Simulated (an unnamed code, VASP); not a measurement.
## ZrB2: VASP beside the unnamed code

File INCAR:

```
  PREC = Accurate
  ENCUT = 600
  EDIFF = 1E-6
  ISMEAR = 0
  SIGMA = 0.1
  LREAL = F
  LASPH = T
  NELM = 80
  ALGO = Normal
  ISIF = 3
  LWAVE = F
  LCHARG = F
  IBRION = 2
  NSW = 100
  EDIFFG = -0.002
```

Contents of KPOINTS:

```
regular mesh
0
Gamma
  15 15 10
```

The input POSCAR:

```
ZrB2
1.0
    3.1356928512      0.0000000000      0.0000000000
   -1.5678464256      2.7155896676      0.0000000000
    0.0000000000      0.0000000000      3.4863225682
Zr B
1 2
Direct
    0.0000000000      0.0000000000      0.0000000000
    0.3333333333      0.6666666667      0.5000000000
    0.6666666667      0.3333333333      0.5000000000
```

Input for the unnamed code:

```yaml
crystal:
  lattice:
    - [3.1356928512, 0.0, 0.0]
    - [-1.5678464256, 2.7155896676, 0.0]
    - [0.0, 0.0, 3.4863225682]
  atoms:
    - { symbol: Zr, position: [0.0, 0.0, 0.0] }
    - { symbol: B, position: [0.3333333333, 0.6666666667, 0.5] }
    - { symbol: B, position: [0.6666666667, 0.3333333333, 0.5] }
basis:
  ecutwfc: 420
kpoints:
  mp_grid: { grid: [15, 15, 10] }
hamiltonian:
  xc: lda
  pseudopotentials: { kind: paw, paw: { folder: soft_1 } }
scf:
  occupations: { method: gaussian, width: 0.1 }
output:
  forces: true
  stress: true
  eigenvalues: true
  write_density: true
  write_potential: true
  elf: true
  volumetric_format: npy
relax:
  adjacent_minimum: "off"
  f_tol: 0.002
  max_steps: 80
  cell: { stress_tol: 0.02 }
```

Alike in both runs: task relaxation of cell and atoms; functional LDA; k mesh 15 × 15 × 10; occupations gaussian, width 0.1 eV; no spin polarisation.

|  | VASP | unnamed code |
| --- | --- | --- |
| version | VASP 6.6.1 | unnamed code |
| potentials or method | VASP PAW LDA potentials, release 64 (Zr_sv, B), cutoff 600 eV | scalar-relativistic, plane waves, PAW |
| valence electrons in the cell | 18 | 18 |

VASP gave:

| Item | Value |
| --- | --- |
| gap on the k mesh at the Fermi level, each at its own relaxed structure (eV) | none |
| relaxed volume (Å³/atom) | 9.90 |
| relaxed cell length with the largest relative difference (Å) | 3.490 |

Question: What did the unnamed code give for the same quantities?

Answer: gap on the k mesh at the Fermi level, each at its own relaxed structure (eV): none; relaxed volume (Å³/atom): 9.88; relaxed cell length with the largest relative difference (Å): 3.487.

LDA's correlation is that of Perdew and Zunger in VASP and of Perdew and Wang (1992) in the unnamed code. A gap of «none» marks a metal or a gap that the smearing closes.

Run times:

- unnamed code: 4.2 s of wall time on 4 threads of an Arm Neoverse V1, started by `dft run input.yaml --threads 4 --pin off --max-ram 10240MiB --backend cpu --events-out ev --progress --plain --runs-dir out`.

Each time is that of a single run on a shared host, so it is rough. The unnamed code's time covers its whole relaxation, of 3 steps. The unnamed code was a development build.
